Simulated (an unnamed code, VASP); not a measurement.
Two plane-wave programs on InAs

```xyz
2
Lattice="0.0000 3.0130 3.0130 3.0130 0.0000 3.0130 3.0130 3.0130 0.0000" Properties=species:S:1:pos:R:3 pbc="T T T"
In    1.5065    1.5065    1.5065
As    0.0000    0.0000    0.0000
```

Alike in both runs: functional LDA; k mesh 12 × 12 × 12; occupations gaussian, width 0.1 eV; no spin polarisation.

The unnamed code relaxed the structure, and its values are those at the end. VASP's run is a single point on that final structure, the one shown.

|  | VASP | unnamed code |
| --- | --- | --- |
| version | VASP 6.6.1 | unnamed code |
| potentials or method | VASP PAW LDA potentials, release 64 (In_d, As) | scalar-relativistic, plane waves, PAW |
| plane-wave cutoff (eV) | 520 | 420 |
| valence electrons in the cell | 18 | 28 |

```csv
,VASP,unnamed code,unnamed code less VASP
gap on the k mesh at the Fermi level (eV),none,none,-
pressure (GPa),0.1,0.0,-0.15
```

The unnamed code warns that its potentials were made for another functional, while VASP's fit it. LDA's correlation is that of Perdew and Zunger in VASP and of Perdew and Wang (1992) in the unnamed code. A gap of «none» marks a metal or a gap that the smearing closes. VASP's potentials hold 18 valence electrons a cell and the unnamed code's 28, so a difference there can come from the potentials and not from the codes.

Run times:

|  | unnamed code | VASP |
| --- | --- | --- |
| wall time | 8 s | not given |
| run on | 4 threads | 1 core |
| processor | Arm Neoverse V2 | Intel Xeon Platinum 8124M (Skylake/Cascade Lake) |
| launch command | `dft run input.yaml --threads 4 --pin off --max-ram 10240MiB --backend cpu --events-out ev --progress --plain --runs-dir out` | `mpirun -np 1 vasp_std > vasp.out` |

Each run was timed once on a host shared with other jobs, which can slow it. The unnamed code's time covers its whole relaxation, of 5 steps. The unnamed code was a development build.
